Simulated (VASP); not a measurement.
Input of a VASP 6.6.1 run:

The input POSCAR:

```
MgO2
1.0
    3.9549430000      0.0000000000      0.0000000000
    2.6526461039      2.9334353207      0.0000000000
    2.6526442147      1.1776398487      2.6866754735
Mg O
1 2
Direct
    0.0216300000      0.9813700000      0.9766600000
    0.4171200000      0.4242900000      0.4402600000
    0.5692500000      0.5491200000      0.5730400000
```

File INCAR.step1:

```
SYSTEM = MgO2
  ALGO = Normal
  EDIFF = 1E-5
  ENCUT = 920
  GGA = PE
  GGA_COMPAT = .FALSE.
  ISMEAR = 1
  LASPH = .TRUE.
  LCHARG = .FALSE.
  LREAL = .FALSE.
  LWAVE = .TRUE.
  NBANDS = 18
  NELM = 120
  PREC = Accurate
  SIGMA = 0.1
```

INCAR.step2

```
SYSTEM = MgO2
  ALGO = Normal
  EDIFF = 1E-6
  ENCUT = 920
  GGA_COMPAT = .FALSE.
  ISIF = 2
  ISMEAR = 1
  ISTART = 1
  LASPH = .TRUE.
  LCHARG = .FALSE.
  LMIXTAU = .TRUE.
  LREAL = .FALSE.
  LWAVE = .FALSE.
  METAGGA = R2SCAN
  NBANDS = 18
  NELM = 120
  PREC = Accurate
  SIGMA = 0.1
```

KPOINTS

```
k-points
0
G
  3 3 3
  0 0 0
```

Potentials or basis: VASP PAW PBE potentials, release 64 (Mg_sv, O).

Launch:

```console
$ cat potpaw_PBE.64/Mg_sv/POTCAR potpaw_PBE.64/O/POTCAR > POTCAR
$ cp INCAR.step1 INCAR
$ mpirun -np 1 vasp_std > vasp.out
$ cp INCAR.step2 INCAR
$ mpirun -np 1 vasp_std > vasp.out
```

Problem. What does it give for the band gap on the k mesh?

Solution. 3.86 eV.

Problem. What does it give for the largest force?

Solution. 1.828 eV/Å.

Stress tensor (GPa, compression positive):
```
 3.25  3.95  2.57
 3.95 -4.01  0.73
 2.57  0.73 -5.03
```

Caveat: the k points lie up to 0.78 Å⁻¹ apart; the PAW data sets were made with another functional, which shifts forces and pressure a little. A k mesh can miss the band edges.

The r2SCAN single point behind this (3 atoms in its input) needed 71 s of wall time on one MPI rank of Intel Xeon Platinum 8488C (Sapphire Rapids). The host was shared with other jobs.
